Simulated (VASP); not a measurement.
# CeC (Fm-3m) in VASP: single point with PBEsol

Aim: the single point of CeC with PBEsol.

Everything below comes from runs of VASP 6.6.1. Logs are shortened: lines on timing, memory, paths and dates and some standing lists are left out, and cuts for length are marked.

**1. The cell of the first run**

Symmetry: Fm-3m, No. 225, cubic system. Conventional cell: a = 5.192 Å, b = 5.192 Å, c = 5.192 Å, α = 90.00°, β = 90.00°, γ = 90.00°. Ce (site symmetry m-3m) has 6 C at 2.60 Å within 3.4 Å. Within 3.4 Å of C (site symmetry m-3m) lie 6 Ce at 2.60 Å.

**2. Single point, PBEsol, collinear spin, ferromagnetic start**

INCAR

```
PREC = Accurate
ENCUT = 600
EDIFF = 1E-6
ISMEAR = 0
SIGMA = 0.05
LREAL = False
LASPH = True
NELM = 200
ALGO = Normal
ISIF = 2
LWAVE = False
LCHARG = True
ISPIN = 2
MAGMOM = 0.7 0
LORBIT = 11
LMAXMIX = 6
GGA = PS
LELF = True
LVHAR = True
NBANDS = 19
GGA_COMPAT = False
```

KPOINTS

```
regular mesh
0
Gamma
  5 5 5
```

POSCAR

```
CeC
1.0
    3.6713960000      0.0000000000      0.0000000000
    1.8356980000      3.1795222034      0.0000000000
    1.8356980000      1.0598407345      2.9976822812
Ce C
1 1
Direct
    0.0000000000      0.0000000000      0.0000000000
    0.5000000000      0.5000000000      0.5000000000
```

Potentials or basis: VASP PAW PBE potentials, release 64 (Ce, C).

On the command line:

```console
> cat potpaw_PBE.64/Ce/POTCAR potpaw_PBE.64/C/POTCAR > POTCAR
> mpirun -np 1 vasp_std > vasp.out
```

OUTCAR:

```text
PREC = Accurate
   ENCUT = 600
   EDIFF = 1E-6
   ISMEAR = 0
   LREAL = False
   LASPH = True
   NELM = 200
   ISIF = 2
   ISPIN = 2
   LORBIT = 11
   GGA = PS

 ion  position               nearest neighbor table
   1  0.000  0.000  0.000-   2 2.60   2 2.60   2 2.60   2 2.60   2 2.60   2 2.60
   2  0.500  0.500  0.500-   1 2.60   1 2.60   1 2.60   1 2.60   1 2.60   1 2.60

  LATTYP: Found a face centered cubic cell.
 ALAT       =     5.1921380161

  Lattice vectors:

 A1 = (   3.6713960000,   0.0000000000,   0.0000000000)
 A2 = (   1.8356980000,   3.1795222034,   0.0000000000)
 A3 = (   1.8356980000,   1.0598407345,   2.9976822812)

Analysis of symmetry for initial positions (statically):
=====================================================================
 Subroutine PRICEL returns:
 Original cell was already a primitive cell.

 Routine SETGRP: Setting up the symmetry group for a
 face centered cubic supercell.

 Subroutine GETGRP returns: Found 48 space group operations
 (whereof 48 operations were pure point group operations)
 out of a pool of 48 trial point group operations.

The static configuration has the point symmetry O_h .

Analysis of symmetry for dynamics (positions and initial velocities):
=====================================================================
 Subroutine PRICEL returns:
 Original cell was already a primitive cell.

 Routine SETGRP: Setting up the symmetry group for a
 face centered cubic supercell.

 Subroutine GETGRP returns: Found 48 space group operations
 (whereof 48 operations were pure point group operations)
 out of a pool of 48 trial point group operations.

The dynamic configuration has the point symmetry O_h .

Analysis of structural, dynamic, and magnetic symmetry:
=====================================================================
 Subroutine PRICEL returns:
 Original cell was already a primitive cell.

 Routine SETGRP: Setting up the symmetry group for a
 face centered cubic supercell.

 Subroutine GETGRP returns: Found 48 space group operations
 (whereof 48 operations were pure point group operations)
 out of a pool of 48 trial point group operations.

The overall configuration has the point symmetry O_h .

 Subroutine INISYM returns: Found 48 space group operations
 (whereof 48 operations are pure point group operations),
 and found     1 'primitive' translations

----------------------------------------------------------------------------------------

                                     Primitive cell

  volume of cell :      34.9928

  direct lattice vectors                    reciprocal lattice vectors
     3.671396000  0.000000000  0.000000000     0.272375957 -0.157256332 -0.111197019
     1.835698000  3.179522203  0.000000000     0.000000000  0.314512664 -0.111197019
     1.835698000  1.059840735  2.997682281     0.000000000  0.000000000  0.333591057

  length of vectors
     3.671396000  3.671396000  3.671396000     0.333591057  0.333591057  0.333591057

  position of ions in fractional coordinates (direct lattice)
     0.000000000  0.000000000  0.000000000
     0.500000000  0.500000000  0.500000000

  ion indices of the primitive-cell ions
   primitive index   ion index
                 1           1
                 2           2

----------------------------------------------------------------------------------------

 KPOINTS: regular mesh

Automatic generation of k-mesh.
 Grid dimensions read from file:
 generate k-points for:    5    5    5

 Generating k-lattice:

  Cartesian coordinates                     Fractional coordinates (reciprocal lattice)
     0.054475191 -0.031451266 -0.022239404     0.200000000  0.000000000  0.000000000
     0.000000000  0.062902533 -0.022239404     0.000000000  0.200000000  0.000000000
     0.000000000  0.000000000  0.066718211     0.000000000  0.000000000  0.200000000

  Length of vectors
     0.066718211  0.066718211  0.066718211

  Shift w.r.t. Gamma in fractional coordinates (k-lattice)
     0.000000000  0.000000000  0.000000000

 Subroutine IBZKPT returns following result:
 ===========================================

 Found     10 irreducible k-points:

 Following reciprocal coordinates:
            Coordinates               Weight
  0.000000  0.000000  0.000000      1.000000
  0.200000  0.000000  0.000000      8.000000
  0.400000  0.000000  0.000000      8.000000
  0.200000  0.200000  0.000000      6.000000
  0.400000  0.200000  0.000000     24.000000
 -0.400000  0.200000 -0.000000     24.000000
 -0.200000  0.200000 -0.000000     12.000000
  0.400000  0.400000 -0.000000      6.000000
 -0.400000  0.400000 -0.000000     12.000000
 -0.400000  0.400000  0.200000     24.000000
   k-points           NKPTS =     10   k-points in BZ     NKDIM =     10   number of bands    NBANDS=     19
   number of dos      NEDOS =    301   number of ions     NIONS =      2
   total plane-waves  NPLWV =  27000
   dimension x,y,z NGX =    30 NGY =   30 NGZ =   30
   dimension x,y,z NGXF=    60 NGYF=   60 NGZF=   60
   ions per type =               1   1
   NGX,Y,Z   is equivalent  to a cutoff of  13.58, 13.58, 13.58 a.u.
   NGXF,Y,Z  is equivalent  to a cutoff of  27.17, 27.17, 27.17 a.u.
 SYSTEM =  unknown system
   PREC   = accura    normal or accurate (medium, high low for compatibility)
   ISTART =      0    job   : 0-new  1-cont  2-samecut
   ICHARG =      2    charge: 1-file 2-atom 10-const
   ISPIN  =      2    spin polarized calculation?
   LNONCOLLINEAR =      F non collinear calculations
   LSORBIT =      F    spin-orbit coupling
   LASPH  =      T    aspherical Exc in radial PAW
   ENCUT  =  600.0 eV  44.10 Ry    6.64 a.u.   7.33  7.33  7.33*2*pi/ulx,y,z
   NELM   =    200;   NELMIN=  2; NELMDL= -5     # of ELM steps
   EDIFF  = 0.1E-05   stopping-criterion for ELM
   LREAL  =      F    real-space projection
   EDIFFG = 0.1E-04   stopping-criterion for IOM
   NSW    =      0    number of steps for IOM
   IBRION =     -1    ionic relax: 0-MD 1-quasi-New 2-CG
   NFREE  =      0    steps in history (QN), initial steepest desc. (CG)
   ISIF   =      2    stress and relaxation
   ISYM   =      2    0-nonsym 1-usesym 2-fastsym
   POTIM  = 0.5000    time-step for ionic-motion
   TEBEG  =    0.0;   TEEND  =   0.0 temperature during run
   PSTRESS=    0.0 pullay stress
   NELECT =      16.0000    total number of electrons
   NUPDOWN=      -1.0000    fix difference up-down
   EMIN   =  10.00;   EMAX   =-10.00  energy-range for DOS
   EFERMI =   0.00;   METHOD = LEGACY
   ISMEAR =     0;   SIGMA  =   0.05  broadening in eV -4-tet -1-fermi 0-gaus
   EFERMI_NEDOS =   21; number of points for ismear=-14 and -15
   IALGO  =     38    algorithm
   IMIX   =      4    mixing-type and parameters
     AMIX     =   0.40;   BMIX     =  1.00
     AMIX_MAG =   1.60;   BMIX_MAG =  1.00
  volume/ion in A,a.u.               =      17.50       118.07
  Fermi-wavevector in a.u.,A,eV,Ry     =   1.261213  2.383348 21.642235  1.590659
  Thomas-Fermi vector in A             =   2.394684
   LORBIT       =     11    0 simple, 1 ext, 2 COOP (PROOUT), +10 PAW based schemes
   GGA     = PS    functional components
   LHFCALC =     F    Hartree Fock is set to
   AEXX    =    0.0000 exact exchange contribution
   IVDW    =     0    specifies the selected vdW correction
   LEPSILON=     F    determine dielectric tensor
   LRPA    =     F    only Hartree local field effects (RPA)
 spin polarized calculation
 Gauss-broadening in eV      SIGMA  =   0.05
  energy-cutoff  :      600.00
  volume of cell :       34.99
 maximum number of plane-waves:      1211
 NGX is ok and might be reduce to    30

 number of electron      16.0000000 magnetization       0.7000000

 number of electron      16.0000000 magnetization      -0.0007300

 Free energy of the ion-electron system (eV)
  ---------------------------------------------------
  ext. energy  EPLUGINS =         0.00000000
  ---------------------------------------------------
  free energy    TOTEN  =       -16.26918965 eV

  energy without entropy =      -16.26584819  energy(sigma->0) =      -16.26751892

 E-fermi :   7.3394     XC(G=0): -11.4278

 val. band max:        7.3338685806   @ k =   0.2000   0.2000   0.0000
 cond. band min:       7.3669640299   @ k =  -0.4000   0.4000  -0.0000
 fundamental gap:      0.0330954493
 Fermi energy:         7.3394395340

 spin component 1

 k-point     1 :       0.0000    0.0000    0.0000
  band No.  band energies     occupation
      1     -26.6891      1.00000
      2      -8.6726      1.00000
      3      -8.6726      1.00000
      4      -8.6726      1.00000
      5      -1.8286      1.00000
      6       6.6363      1.00000
[... 11 lines left out ...]
     18      10.1903      0.00000
     19      11.5482      0.00000
[... 177 lines left out ...]
 k-point    10 :      -0.4000    0.4000    0.2000
  band No.  band energies     occupation
      1     -26.4312      1.00000
      2      -9.9066      1.00000
      3      -9.4765      1.00000
      4      -9.1511      1.00000
      5      -0.7848      1.00000
      6       5.4795      1.00000
[... 11 lines left out ...]
     18      14.4509      0.00000
     19      14.9697      0.00000
 Fermi energy:         7.3394395340

 spin component 2

 k-point     1 :       0.0000    0.0000    0.0000
  band No.  band energies     occupation
      1     -26.6894      1.00000
      2      -8.6729      1.00000
      3      -8.6729      1.00000
      4      -8.6729      1.00000
      5      -1.8285      1.00000
      6       6.6362      1.00000
[... 11 lines left out ...]
     18      10.1903      0.00000
     19      11.5480      0.00000
[... 177 lines left out ...]
 k-point    10 :      -0.4000    0.4000    0.2000
  band No.  band energies     occupation
      1     -26.4315      1.00000
      2      -9.9069      1.00000
      3      -9.4768      1.00000
      4      -9.1514      1.00000
      5      -0.7847      1.00000
      6       5.4795      1.00000
[... 11 lines left out ...]
     18      14.4506      0.00000
     19      14.9696      0.00000

------------------------ aborting loop because EDIFF is reached ----------------------------------------

  FORCE on cell =-STRESS in cart. coord.  units (eV):
  Direction    XX          YY          ZZ          XY          YZ          ZX
  --------------------------------------------------------------------------------------
  -------------------------------------------------------------------------------------
  Total       -0.9943406     -0.9943406     -0.9943406     -0.0000000     -0.0000000     -0.0000000
  in kB      -45.5267928    -45.5267928    -45.5267928     -0.0000000     -0.0000000     -0.0000000
  external PRESSURE =     -45.5267928 kB  Pullay stress =       0.0000000 kB

 VOLUME and BASIS-vectors are now :
 -----------------------------------------------------------------------------
  energy-cutoff  :      600.00
  volume of cell :       34.99
      direct lattice vectors                 reciprocal lattice vectors
     3.671396000  0.000000000  0.000000000     0.272375957 -0.157256332 -0.111197019
     1.835698000  3.179522203  0.000000000     0.000000000  0.314512664 -0.111197019
     1.835698000  1.059840735  2.997682281     0.000000000  0.000000000  0.333591057

 POSITION                                       TOTAL-FORCE (eV/Angst)
 -----------------------------------------------------------------------------------
      0.00000      0.00000      0.00000         0.000000     -0.000000      0.000000
      3.67140      2.11968      1.49884         0.000000      0.000000      0.000000
 -----------------------------------------------------------------------------------
    total drift:                                0.000000      0.000000     -0.000000

  FREE ENERGIE OF THE ION-ELECTRON SYSTEM (eV)
  ---------------------------------------------------
  free  energy   TOTEN  =       -16.2691896479 eV

  energy  without entropy=      -16.2658481895  energy(sigma->0) =      -16.26751892

 total charge

# of ion       s       p       d       f       tot
--------------------------------------------------
    1        2.034   5.722   1.024   0.856   9.637
    2        0.905   1.347   0.000   0.000   2.251
--------------------------------------------------
tot          2.938   7.069   1.024   0.856  11.888

 magnetization (x)

# of ion       s       p       d       f       tot
--------------------------------------------------
    1       -0.000   0.000  -0.000  -0.000  -0.001
    2        0.000   0.000   0.000   0.000   0.000
--------------------------------------------------
tot          0.000   0.000  -0.000  -0.000  -0.000
```

It took 45 s on 1 thread of Intel Xeon 8481C, shared host; peak memory 0.21 GiB.

What came out:

| Property | Result |
| --- | --- |
| Free energy | -16.2692 eV |
| Pressure | -4.6 GPa |
| Band gap on the k mesh | zero (filled and empty bands overlap) |
| Net moment | 0.00 μB per cell |
| Valence electrons inside the program's atomic spheres | Ce 9.64; C 2.25 |

Caveat: the k points lie up to 0.42 Å⁻¹ apart; the magnetic or orbital state may not be the lowest; the moments typed at the start vanished in this run; the PAW data sets were made with another functional, which shifts forces and pressure a little; spin-orbit coupling is left out, which moves the levels of the heavy elements; semilocal functionals describe open f shells poorly, which spoils levels, moments and volumes.

The gap in the log of VASP goes by the Fermi energy; the results here count the filled bands.